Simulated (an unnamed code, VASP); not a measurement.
# SiO2 in VASP and in the unnamed code

```
Si O
1.0
     5.07972    0.00000    0.00000
    -2.53986    4.39916    0.00000
     0.00000    0.00000    5.55901
Si O
3 6
Direct
  0.50000 0.00000 0.99625
  0.50000 0.50000 0.33394
  0.00000 0.50000 0.66981
  0.39452 0.22481 0.12994
  0.23448 0.40325 0.54379
  0.77039 0.21901 0.82627
  0.60548 0.77519 0.12994
  0.76552 0.59675 0.54379
  0.22961 0.78099 0.82627
```

Change from the starting cell: mode 10 (373.6 1/cm) frozen in, largest displacement -0.300 Å.

Alike in both runs: task single point; functional PBEsol; k mesh 6 × 6 × 4; occupations gaussian, width 0.05 eV; no spin polarisation.

|  | VASP | unnamed code |
| --- | --- | --- |
| version | VASP 6.6.1 | unnamed code |
| potentials or method | VASP PAW PBE potentials, release 64 (Si, O) | scalar-relativistic, plane waves, PAW |
| plane-wave cutoff (eV) | 600 | 420 |
| valence electrons in the cell | 48 | 48 |

The unnamed code gave:

- gap on the k mesh at the Fermi level (eV): 4.45
- least direct gap on the mesh (eV): 4.70
- pressure (GPa): -1.1
- traceless stress, the component that is largest in VASP (GPa): 5.76
- rms of the force components (eV/Å): 1.005

What did VASP give for the same quantities?

gap on the k mesh at the Fermi level (eV): 4.43; least direct gap on the mesh (eV): 4.68; pressure (GPa): -0.8; traceless stress, the component that is largest in VASP (GPa): 5.85; rms of the force components (eV/Å): 1.009.

VASP's potentials were made for PBE, not for PBEsol. Atom by atom the forces differ by 0.007 eV/Å (rms over components).

Cost of the runs:

- unnamed code: 17 s of wall time on 2 threads of an Arm Neoverse V1, started by `dft run input.yaml --threads 2 --pin off --max-ram 5120MiB --backend cpu --events-out ev --progress --plain --runs-dir out`.

Each run was timed once on a shared host, so it is rough. A run may also have computed things that aren't shown. The unnamed code was a development build. These times show the scale of the cost.
